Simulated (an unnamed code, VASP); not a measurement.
# CdSe in VASP and in the unnamed code

Contents of INCAR:

```
PREC = Accurate
ENCUT = 520
EDIFF = 1E-6
ISMEAR = -1
SIGMA = 0.05
LREAL = F
LASPH = T
NELM = 150
ALGO = Normal
ISIF = 2
LWAVE = F
LCHARG = F
MAGMOM = 0 0 0 0 0 0 0 0 0 0 0 0
LORBIT = 11
LSORBIT = T
GGA_COMPAT = F
LORBMOM = T
GGA = PS
NBANDS = 50
```

The input KPOINTS:

```
regular mesh
0
Gamma
  7 7 4
```

POSCAR

```
CdSe
1.0
    4.3000000000      0.0000000000      0.0000000000
   -2.1500000000      3.7239092363      0.0000000000
    0.0000000000      0.0000000000      7.0200000000
Cd Se
2 2
Direct
    0.6666666667      0.3333333333      0.5000000000
    0.3333333333      0.6666666667      0.0000000000
    0.6666666667      0.3333333333      0.8850000000
    0.3333333333      0.6666666667      0.3850000000
```

The input input.yaml:

```yaml
crystal:
  lattice:
    - [4.3, 0.0, 0.0]
    - [-2.15, 3.7239092363, 0.0]
    - [0.0, 0.0, 7.02]
  atoms:
    - { symbol: Cd, position: [0.6666666667, 0.3333333333, 0.5] }
    - { symbol: Cd, position: [0.3333333333, 0.6666666667, 0.0] }
    - { symbol: Se, position: [0.6666666667, 0.3333333333, 0.885] }
    - { symbol: Se, position: [0.3333333333, 0.6666666667, 0.385] }
hamiltonian:
  xc: pbesol
  pseudopotentials: { kind: paw_fr }
magnetization:
  noncollinear: true
  spin_orbit: true
kpoints:
  mp_grid: { grid: [7, 7, 4] }
  band_path:
    path:
      - [[0.0, 0.0, 0.0], [0.5, 0.0, 0.0], [0.3333333333, 0.3333333333, 0.0], [0.0, 0.0, 0.0], [0.0, 0.0, 0.5], [0.5, 0.0, 0.5], [0.3333333333, 0.3333333333, 0.5], [0.0, 0.0, 0.5]]
      - [[0.5, 0.0, 0.5], [0.5, 0.0, 0.0]]
      - [[0.3333333333, 0.3333333333, 0.0], [0.3333333333, 0.3333333333, 0.5]]
    npoints: 14
scf:
  occupations: { method: fermi_dirac, width: 0.05 }
  n_extra_bands: 10
output:
  forces: true
  stress: true
  eigenvalues: true
  fatbands: false
  write_density: true
  write_potential: true
  elf: true
  volumetric_format: npy
```

Alike in both runs: functional PBEsol; k mesh 7 × 7 × 4; occupations fermi-dirac, width 0.05 eV; non-collinear spin, spin-orbit coupling.

```csv
,VASP,unnamed code
version,VASP 6.6.1,unnamed code
potentials or method,"VASP PAW PBE potentials, release 64 (Cd, Se)",unnamed-code PAW
plane-wave cutoff (eV),520,420
valence electrons in the cell,36,72
task,single point,band structure
```

|  | VASP | unnamed code | unnamed code less VASP |
| --- | --- | --- | --- |
| pressure (GPa) | 0.5 | 0.1 | -0.37 |
| traceless stress, the component that is largest in VASP (GPa) | -1.26 | -1.20 | +0.056 |
| rms of the force components (eV/Å) | 0.158 | 0.153 | -0.0059 |

VASP's potentials were made for PBE, not for PBEsol. Atom by atom the forces differ by 0.006 eV/Å (rms over components). With one functional, cell and mesh, what is left measures potentials, basis and numerics. VASP's potentials hold 36 valence electrons a cell and the unnamed code's 72, so a difference there can come from the potentials and not from the codes.

How long it took:

- unnamed code: 219 s of wall time on 1 thread of an Intel Xeon at 2.3 GHz, started by `dft run input.yaml --threads 1 --pin off --max-ram 3584MiB --backend cpu --events-out ev --progress --plain --runs-dir out`.

Each time is that of a single run on a shared host, so it is rough. A time includes anything else that the run computed. The unnamed code was a development build.
